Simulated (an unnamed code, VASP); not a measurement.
**CaSe in VASP and in the unnamed code**

INCAR

```
SYSTEM = CaSe
ALGO = Normal
EDIFF = 1E-6
ENCUT = 500
GGA = CA
GGA_COMPAT = .False.
ISIF = 2
ISMEAR = 0
LASPH = .True.
LCHARG = .True.
LELF = .True.
LREAL = .False.
LVHAR = .True.
LWAVE = .False.
NBANDS = 15
NELM = 120
PREC = Accurate
SIGMA = 0.02
```

The input KPOINTS:

```
k-points
0
Gamma
  6 6 6
  0 0 0
```

Contents of POSCAR:

```
CaSe
1.0
    0.0000000000      3.2781870000      3.2781870000
    3.2781870000      0.0000000000      3.2781870000
    3.2781870000      3.2781870000      0.0000000000
Ca Se
1 1
Direct
    0.0000000000      0.0000000000      0.0000000000
    0.7500000000      0.7500000000      0.7500000000
```

Input for the unnamed code:

```yaml
crystal:
  lattice:
    - [0.0, 3.278187, 3.278187]
    - [3.278187, 0.0, 3.278187]
    - [3.278187, 3.278187, 0.0]
  atoms:
    - { symbol: Ca, position: [0.0, 0.0, 0.0] }
    - { symbol: Se, position: [0.75, 0.75, 0.75] }
basis:
  ecutwfc: 420
kpoints:
  mp_grid: { grid: [6, 6, 6] }
hamiltonian:
  xc: lda
scf:
  occupations: { method: gaussian, width: 0.02 }
output:
  forces: true
  stress: true
  eigenvalues: true
```

Alike in both runs: task single point; functional LDA; k mesh 6 × 6 × 6; occupations gaussian, width 0.02 eV; no spin polarisation.

|  | VASP | unnamed code |
| --- | --- | --- |
| version | VASP 6.6.1 | unnamed code |
| potentials or method | VASP PAW LDA potentials, release 64 (Ca_sv, Se), cutoff 500 eV | scalar-relativistic, plane waves, PAW |
| valence electrons in the cell | 16 | 26 |

|  | VASP | unnamed code | unnamed code less VASP |
| --- | --- | --- | --- |
| gap on the k mesh at the Fermi level (eV) | 2.96 | 2.94 | -0.014 |
| least direct gap on the mesh (eV) | 3.05 | 3.04 | -0.016 |
| pressure (GPa) | -2.0 | -2.1 | -0.13 |

LDA's correlation is that of Perdew and Zunger in VASP and of Perdew and Wang (1992) in the unnamed code. VASP's potentials hold 16 valence electrons a cell and the unnamed code's 26, so a difference there can come from the potentials and not from the codes.

Run times:

|  | VASP | unnamed code |
| --- | --- | --- |
| wall time | not given | 4 s |
| run on | 1 core | 1 thread |
| processor | Intel Xeon 6975P-C (Granite Rapids) | not recorded |
| launch command | `mpirun -np 1 vasp_std > vasp.out` | `dft run input.yaml --threads 1 --pin off --max-ram 1331MiB --backend cpu --events-out ev --progress --plain --runs-dir out` |

Each time is that of a single run on a host shared with other jobs, which can slow it. A time includes anything else that the run computed. The unnamed code was a development build. These times show the scale of the cost.
